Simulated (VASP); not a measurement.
Set up this calculation in VASP 6.6.1, as the native input.

| Item | Value |
| --- | --- |
| Task | relaxation of cell and atoms |
| Functional | PBE |
| Potentials or basis | VASP PAW PBE potentials, release 64 (Pb_d, S) |
| Cutoff | 500 eV |
| k mesh | 10 × 10 × 10 |
| Occupations | gaussian, width 0.02 eV |
| Spin | no spin polarisation |
| Dipole correction | no |
| Further INCAR settings | ALGO = Normal; EDIFF = 1e-07; IBRION = 2; EDIFFG = -0.002; NSW = 100; ISIF = 3 |

The structure of PbS lies in POSCAR:

```
PbS
1.0
    0.0000000000      2.9657500000      2.9657500000
    2.9657500000      0.0000000000      2.9657500000
    2.9657500000      2.9657500000      0.0000000000
Pb S
1 1
Direct
    0.0000000000      0.0000000000      0.0000000000
    0.5000000000      0.5000000000      0.5000000000
```

The input as run:

INCAR

```
PREC     = Accurate       # precision mode
ENCUT    = 500            # plane-wave cutoff, eV
EDIFF    = 1E-7           # SCF threshold, eV
ISMEAR   = 0              # smearing method
SIGMA    = 0.02           # smearing width, eV
LREAL    = False          # projectors in reciprocal space
LASPH    = True           # aspherical terms in the spheres
NELM     = 120            # most SCF steps
ALGO     = Normal         # electronic algorithm
ISIF     = 3              # what is computed and relaxed
LWAVE    = False          # write WAVECAR
LCHARG   = False          # write CHGCAR
GGA      = PE             # functional
IBRION   = 2              # ionic algorithm
NSW      = 100            # ionic steps
EDIFFG   = -0.002         # ionic threshold
GGA_COMPAT= False        
NELMIN   = 4
```

KPOINTS

```
Automatic mesh
0
Gamma
  10 10 10
```

Potentials or basis: VASP PAW PBE potentials, release 64 (Pb_d, S).

Run with:

```bash
$ cat potpaw_PBE.64/Pb_d/POTCAR potpaw_PBE.64/S/POTCAR > POTCAR
$ mpirun -np 1 vasp_std > vasp.out
```

Results of the run:

```yaml
Relaxed_volume: 27.09 Å³/atom
Relaxed_cell: a = 4.247 Å, b = 4.247 Å, c = 4.247 Å, α = 60.00°, β = 60.00°, γ = 60.00°
Space_group_after_relaxing_to_0.1_Å: Fm-3m (No. 225)
Energy_gained_by_relaxing: 6.6 meV/atom
Ionic_steps: 3
Pressure_after_relaxing: 0.0 GPa
Band_gap_on_the_k_mesh: 0.49 eV
```

Caveat: spin-orbit coupling is left out, which moves the levels of the heavy elements.

It took 2.1 min on 1 thread of Intel Xeon 8481C (shared host), peak memory 0.2 GiB.
